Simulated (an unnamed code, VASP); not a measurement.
**Two plane-wave programs on YBe2Al2Au**

File INCAR:

```
PREC = Accurate
ENCUT = 600
EDIFF = 1E-6
ISMEAR = 0
SIGMA = 0.1
LREAL = False
LASPH = True
NELM = 60
ALGO = Normal
ISIF = 3
LWAVE = False
LCHARG = False
GGA = PE
IBRION = 2
NSW = 90
EDIFFG = -0.04
```

KPOINTS

```
Automatic mesh
0
Gamma
  4 4 4
```

The input POSCAR:

```
YBe2Al2Au
1.0
    3.9397801300      0.0000000000      0.0000000000
    0.0000000000      3.9397801300      0.0000000000
    0.0000000000      0.0000000000      5.1838865600
Y Be Al Au
1 2 2 1
Direct
    0.0000000000      0.0000000000      0.5000000000
    0.0000000000      0.5000000000      0.0000000000
    0.5000000000      0.0000000000      0.0000000000
    0.5000000000      0.5000000000      0.2707569900
    0.5000000000      0.5000000000      0.7292430100
    0.0000000000      0.0000000000      0.0000000000
```

Input for the unnamed code:

```yaml
crystal:
  lattice:
    - [3.93978013, 0.0, 0.0]
    - [0.0, 3.93978013, 0.0]
    - [0.0, 0.0, 5.18388656]
  atoms:
    - { symbol: "Y", position: [0.0, 0.0, 0.5] }
    - { symbol: Be, position: [0.0, 0.5, 0.0] }
    - { symbol: Be, position: [0.5, 0.0, 0.0] }
    - { symbol: Al, position: [0.5, 0.5, 0.27075699] }
    - { symbol: Al, position: [0.5, 0.5, 0.72924301] }
    - { symbol: Au, position: [0.0, 0.0, 0.0] }
basis:
  ecutwfc: 420
kpoints:
  mp_grid: { grid: [4, 4, 4] }
hamiltonian:
  xc: pbe
scf:
  occupations: { method: gaussian, width: 0.1 }
  lower_state_search: "off"
output:
  forces: true
  stress: true
  eigenvalues: true
relax:
  adjacent_minimum: "off"
  f_tol: 0.04
  max_steps: 70
  cell: { stress_tol: 0.4 }
```

Change from the starting cell: species swapped into the DyCr2Si2C type (P4/mmm, No. 123).

Alike in both runs: task relaxation of cell and atoms; functional PBE; k mesh 4 × 4 × 4; occupations gaussian, width 0.1 eV; no spin polarisation.

|  | VASP | unnamed code |
| --- | --- | --- |
| version | VASP 6.6.1 | unnamed code |
| potentials or method | VASP PAW PBE potentials, release 64 (Y_sv, Be, Al, Au), cutoff 600 eV | scalar-relativistic, plane waves, PAW |
| valence electrons in the cell | 32 | 40 |

```tsv
	VASP	unnamed code	unnamed code less VASP
gap on the k mesh at the Fermi level, each at its own relaxed structure (eV)	none	none	-
relaxed volume (Å³/atom)	18.14	18.14	0.000
relaxed length of the cell vector where the two differ most in proportion (Å)	5.694	5.692	-0.0023
```

A gap of «none» marks a metal or a gap that the smearing closes. VASP's potentials hold 32 valence electrons a cell and the unnamed code's 40, so a difference there can come from the potentials and not from the codes.

The k mesh is coarse, so the values compare programs but aren't converged. Neither program's run includes spin-orbit coupling. Noted on VASP's run: the volume moved by over 15 %.

How long it took:

- unnamed code: 25 s of wall time on 1 thread of an Intel Xeon Platinum 8259CL (Skylake/Cascade Lake), started by `dft run input.yaml --threads 1 --pin off --max-ram 2048MiB --backend cpu --events-out ev --progress --plain --runs-dir out`.

Each run was timed once on a shared host, so it is rough. The unnamed code's time covers its whole relaxation, of 8 steps. The unnamed code was a development build.
